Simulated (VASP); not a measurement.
Here is a VASP 6.6.1 calculation.

File POSCAR:

```
MgB2
1.0
    3.0850000000      0.0000000000      0.0000000000
   -1.5425000000      2.6716883707      0.0000000000
    0.0000000000      0.0000000000      3.5230000000
Mg B
1 2
Direct
    0.0195880000     -0.0064130000     -0.0098050000
    0.6644080000      0.3216100000      0.4917100000
    0.3363740000      0.6663920000      0.5092550000
```

File INCAR.step1:

```
SYSTEM = MgB2
ALGO = Normal
EDIFF = 1E-4
ENCUT = 520
GGA = PE
ISMEAR = 0
LASPH = .True.
LCHARG = .False.
LREAL = .False.
LWAVE = .True.
NBANDS = 11
NELM = 100
PREC = Accurate
SIGMA = 0.05
```

Contents of INCAR.step2:

```
SYSTEM = MgB2
ALGO = Normal
EDIFF = 1E-6
ENCUT = 520
ISIF = 2
ISMEAR = 0
ISTART = 1
LASPH = .True.
LCHARG = .False.
LMIXTAU = .True.
LREAL = .False.
LWAVE = .False.
METAGGA = R2SCAN
NBANDS = 11
NELM = 100
PREC = Accurate
SIGMA = 0.05
```

The input KPOINTS:

```
k-points
0
Gamma
  14 14 10
  0 0 0
```

Potentials or basis: VASP PAW PBE potentials, release 64 (Mg, B).

The run is started by

```bash
$ cat potpaw_PBE.64/Mg/POTCAR potpaw_PBE.64/B/POTCAR > POTCAR
$ cp INCAR.step1 INCAR
$ mpirun -np 1 vasp_std > vasp.out
$ cp INCAR.step2 INCAR
$ mpirun -np 1 vasp_std > vasp.out
```

Q: What does it give for the largest force?

A: 0.765 eV/Å.

Q: Estimate the band gap on the k mesh.

A: Zero (bands 4 and 5 overlap by 3.32 eV).

Q: What does it give for the pressure?

A: -2.3 GPa.

Stress tensor (GPa, compression positive):
```
-2.89 -0.02 -0.30
-0.02 -1.85  0.07
-0.30  0.07 -2.04
```

Caveat: the PAW data sets were made with another functional, which shifts forces and pressure a little.

Run time: the r2SCAN single point behind this (3 atoms in its input) took 7.6 min of wall time on one MPI rank of AMD EPYC 9R45 (Zen 5). The host was shared with other jobs.
